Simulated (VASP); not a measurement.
# MgPt (P2_13) in VASP: single point with LDA

Aim: the single point of MgPt with LDA.

Everything below comes from runs of VASP 6.6.1. Logs are shortened: lines on timing, memory, paths and dates and some standing lists are left out, and cuts for length are marked.

### 1 The cell of the first run

The structure is cubic, space group P2_13 (No. 198). The conventional cell has a = 5.042 Å, b = 5.042 Å, c = 5.042 Å, α = 90.00°, β = 90.00°, γ = 90.00°. Mg (site symmetry 3) has 7 Pt at 2.64 to 2.75 Å and 6 Mg at 3.12 Å within 3.5 Å. Within 3.5 Å of Pt (site symmetry 3) lie 7 Mg at 2.64 to 2.75 Å and 6 Pt at 3.10 Å.

### 2 Single point, LDA

Contents of POSCAR:

```
MgPt
1.0
    5.0422500000      0.0000000000      0.0000000000
    0.0000000000      5.0422500000      0.0000000000
    0.0000000000      0.0000000000      5.0422500000
Mg Pt
4 4
Direct
    0.1557100000      0.3442900000      0.6557100000
    0.3442900000      0.6557100000      0.1557100000
    0.6557100000      0.1557100000      0.3442900000
    0.8442900000      0.8442900000      0.8442900000
    0.8533670000      0.6466330000      0.3533670000
    0.6466330000      0.3533670000      0.8533670000
    0.3533670000      0.8533670000      0.6466330000
    0.1466330000      0.1466330000      0.1466330000
```

Contents of INCAR.step1:

```
PREC = Accurate
ENCUT = 520
EDIFF = 1E-6
ISMEAR = 1
SIGMA = 0.05
LREAL = F
LASPH = T
NELM = 120
ALGO = Normal
ISIF = 2
LWAVE = F
LCHARG = T
LMAXMIX = 4
GGA = CA
NBANDS = 34
GGA_COMPAT = F
NEDOS = 2001
LORBIT = 11
```

Contents of KPOINTS.step1:

```
Automatic mesh
0
Gamma
  4 4 4
```

Contents of INCAR.step2:

```
PREC = Accurate
ENCUT = 520
EDIFF = 1E-6
ISMEAR = -5
SIGMA = 0.05
LREAL = F
LASPH = T
NELM = 120
ALGO = Normal
ISIF = 2
LWAVE = F
LCHARG = F
LMAXMIX = 4
GGA = CA
LORBIT = 11
NEDOS = 1001
ICHARG = 11
GGA_COMPAT = F
```

Contents of KPOINTS.step2:

```
Automatic mesh
0
Gamma
  6 6 6
```

Potentials or basis: VASP PAW LDA potentials, release 64 (Mg, Pt).

Run with:

```console
> cat potpaw_LDA.64/Mg/POTCAR potpaw_LDA.64/Pt/POTCAR > POTCAR
> cp INCAR.step1 INCAR
> cp KPOINTS.step1 KPOINTS
> mpirun -np 1 vasp_std > vasp.out
> cp INCAR.step2 INCAR
> cp KPOINTS.step2 KPOINTS
> mpirun -np 1 vasp_std > vasp.out
```

OUTCAR:

```text
PREC = Accurate
   ENCUT = 520
   EDIFF = 1E-6
   ISMEAR = -5
   LREAL = F
   LASPH = T
   NELM = 120
   ISIF = 2
   GGA = CA
   LORBIT = 11
   ICHARG = 11

 ion  position               nearest neighbor table
   1  0.156  0.344  0.656-   5 2.64   6 2.67   7 2.67   8 2.67   7 2.75   8 2.75   6 2.75   2 3.12
                             2 3.12   3 3.12   4 3.12   3 3.12   4 3.12
   2  0.344  0.656  0.156-   6 2.64   5 2.67   7 2.67   8 2.67   5 2.75   7 2.75   8 2.75   1 3.12
                             1 3.12   3 3.12   3 3.12   4 3.12   4 3.12
   3  0.656  0.156  0.344-   7 2.64   6 2.67   5 2.67   8 2.67   6 2.75   5 2.75   8 2.75   1 3.12
                             4 3.12   2 3.12   2 3.12   1 3.12   4 3.12
   4  0.844  0.844  0.844-   8 2.64   6 2.67   7 2.67   5 2.67   6 2.75   5 2.75   7 2.75   2 3.12
                             3 3.12   1 3.12   3 3.12   1 3.12   2 3.12
   5  0.853  0.647  0.353-   1 2.64   2 2.67   3 2.67   4 2.67   3 2.75   4 2.75   2 2.75   8 3.10
                             6 3.10   6 3.10   8 3.10   7 3.10   7 3.10
   6  0.647  0.353  0.853-   2 2.64   1 2.67   3 2.67   4 2.67   1 2.75   3 2.75   4 2.75   8 3.10
                             5 3.10   5 3.10   7 3.10   7 3.10   8 3.10
   7  0.353  0.853  0.647-   3 2.64   2 2.67   1 2.67   4 2.67   2 2.75   1 2.75   4 2.75   8 3.10
                             8 3.10   5 3.10   6 3.10   6 3.10   5 3.10
   8  0.147  0.147  0.147-   4 2.64   2 2.67   3 2.67   1 2.67   2 2.75   1 2.75   3 2.75   5 3.10
                             6 3.10   7 3.10   7 3.10   5 3.10   6 3.10

  LATTYP: Found a simple cubic cell.
 ALAT       =     5.0422500000

  Lattice vectors:

 A1 = (   5.0422500000,   0.0000000000,   0.0000000000)
 A2 = (   0.0000000000,   5.0422500000,   0.0000000000)
 A3 = (   0.0000000000,   0.0000000000,   5.0422500000)

Analysis of symmetry for initial positions (statically):
=====================================================================
 Subroutine PRICEL returns:
 Original cell was already a primitive cell.

 Routine SETGRP: Setting up the symmetry group for a
 simple cubic supercell.

 Subroutine GETGRP returns: Found 12 space group operations
 (whereof  3 operations were pure point group operations)
 out of a pool of 48 trial point group operations.

The static configuration has the point symmetry C_3 .
 The point group associated with its full space group is T   .

Analysis of symmetry for dynamics (positions and initial velocities):
=====================================================================
 Subroutine PRICEL returns:
 Original cell was already a primitive cell.

 Routine SETGRP: Setting up the symmetry group for a
 simple cubic supercell.

 Subroutine GETGRP returns: Found 12 space group operations
 (whereof  3 operations were pure point group operations)
[... 140 lines left out ...]
   LORBIT       =     11    0 simple, 1 ext, 2 COOP (PROOUT), +10 PAW based schemes
   GGA     = CA    functional components
   LHFCALC =     F    Hartree Fock is set to
   AEXX    =    0.0000 exact exchange contribution
   IVDW    =     0    specifies the selected vdW correction
   LEPSILON=     F    determine dielectric tensor
   LRPA    =     F    only Hartree local field effects (RPA)
 non-spin polarized calculation
 Fermi weights with tetrahedron method with Bloechl corrections
  energy-cutoff  :      520.00
  volume of cell :      128.20
 maximum number of plane-waves:      3483
 NGX is ok and might be reduce to    40

 number of electron      47.9999999 magnetization

 Free energy of the ion-electron system (eV)
  ---------------------------------------------------
  ext. energy  EPLUGINS =         0.00000000
  ---------------------------------------------------
  free energy    TOTEN  =       -43.28315853 eV

  energy without entropy =      -43.28315853  energy(sigma->0) =      -43.28315853

 E-fermi :   6.7044     XC(G=0): -11.5900

 val. band max:        6.8352858584   @ k =   0.3333   0.1667   0.0000
 cond. band min:       6.5709414641   @ k =   0.3333   0.3333   0.1667
 fundamental gap:     -0.2643443942
 Fermi energy:         6.7044451855

 k-point     1 :       0.0000    0.0000    0.0000
  band No.  band energies     occupation
      1      -1.8189      2.00000
      2       2.1210      2.00000
      3       2.1210      2.00000
      4       2.1210      2.00000
      5       2.7349      2.00000
      6       2.7349      2.00000
[... 757 lines left out ...]
     28       6.9071      0.00000
     29      15.2072      0.00000

------------------------ aborting loop because EDIFF is reached ----------------------------------------

  FORCE on cell =-STRESS in cart. coord.  units (eV):
  Direction    XX          YY          ZZ          XY          YZ          ZX
  --------------------------------------------------------------------------------------
  -------------------------------------------------------------------------------------
  Total       -4.9735817     -4.9735817     -4.9735817      0.0000000     -0.0000000     -0.0000000
  in kB      -62.1593856    -62.1593856    -62.1593856      0.0000000     -0.0000000     -0.0000000
  external PRESSURE =     -62.1593856 kB  Pullay stress =       0.0000000 kB

 VOLUME and BASIS-vectors are now :
 -----------------------------------------------------------------------------
  energy-cutoff  :      520.00
  volume of cell :      128.20
      direct lattice vectors                 reciprocal lattice vectors
     5.042250000  0.000000000  0.000000000     0.198324161  0.000000000  0.000000000
     0.000000000  5.042250000  0.000000000     0.000000000  0.198324161  0.000000000
     0.000000000  0.000000000  5.042250000     0.000000000  0.000000000  0.198324161

 POSITION                                       TOTAL-FORCE (eV/Angst)
 -----------------------------------------------------------------------------------
      0.78513      1.73600      3.30625         0.000034     -0.000034      0.000034
      1.73600      3.30625      0.78513        -0.000034      0.000034      0.000034
      3.30625      0.78513      1.73600         0.000034      0.000034     -0.000034
      4.25712      4.25712      4.25712        -0.000034     -0.000034     -0.000034
      4.30289      3.26049      1.78176         0.015726     -0.015726      0.015726
      3.26049      1.78176      4.30289        -0.015726      0.015726      0.015726
      1.78176      4.30289      3.26049         0.015726      0.015726     -0.015726
      0.73936      0.73936      0.73936        -0.015726     -0.015726     -0.015726
 -----------------------------------------------------------------------------------
    total drift:                                0.000000      0.000000      0.000000

  FREE ENERGIE OF THE ION-ELECTRON SYSTEM (eV)
  ---------------------------------------------------
  free  energy   TOTEN  =       -43.2831585275 eV

  energy  without entropy=      -43.2831585275  energy(sigma->0) =      -43.28315853

 total charge

# of ion       s       p       d       tot
------------------------------------------
    1        0.206   0.184   0.045   0.435
    2        0.206   0.184   0.045   0.435
    3        0.206   0.184   0.045   0.435
    4        0.206   0.184   0.045   0.435
    5        0.680   0.415   8.211   9.305
    6        0.680   0.415   8.211   9.305
    7        0.680   0.415   8.211   9.305
    8        0.680   0.415   8.211   9.305
--------------------------------------------------
tot          3.545   2.393  33.024  38.961
```

OSZICAR.step1:

```text
N       E                     dE             d eps       ncg     rms          rms(c)
DAV:   1     0.222714503936E+03    0.22271E+03   -0.21539E+04   748   0.126E+03
DAV:   2    -0.352074319566E+02   -0.25792E+03   -0.23637E+03   850   0.243E+02
DAV:   3    -0.446512741744E+02   -0.94438E+01   -0.92052E+01   914   0.429E+01
DAV:   4    -0.447384433636E+02   -0.87169E-01   -0.87073E-01   858   0.442E+00
DAV:   5    -0.447395048749E+02   -0.10615E-02   -0.10613E-02   866   0.529E-01    0.120E+01
DAV:   6    -0.435139042182E+02    0.12256E+01   -0.57608E+00   790   0.141E+01    0.373E+00
DAV:   7    -0.433097192319E+02    0.20418E+00   -0.50570E-01   798   0.402E+00    0.245E+00
DAV:   8    -0.432388141153E+02    0.70905E-01   -0.60678E-02   880   0.138E+00    0.408E-01
DAV:   9    -0.432367296544E+02    0.20845E-02   -0.31283E-03   860   0.294E-01    0.150E-01
DAV:  10    -0.432366068978E+02    0.12276E-03   -0.40554E-04   844   0.104E-01    0.225E-02
DAV:  11    -0.432365988575E+02    0.80403E-05   -0.40745E-05   874   0.358E-02    0.841E-03
DAV:  12    -0.432365976753E+02    0.11823E-05   -0.42948E-06   792   0.124E-02    0.201E-03
DAV:  13    -0.432365976346E+02    0.40635E-07   -0.93119E-08   460   0.167E-03
   1 F= -.43236598E+02 E0= -.43234888E+02  d E =-.512796E-02
```

Wall time 93 s (1 thread of Intel Xeon 8481C, shared host); peak memory 0.22 GiB.

Results:

| Property | Result |
| --- | --- |
| Valence electrons inside the program's atomic spheres | Mg 0.43; Pt 9.30 |

Caveat: spin-orbit coupling is left out, which moves the levels of the heavy elements.
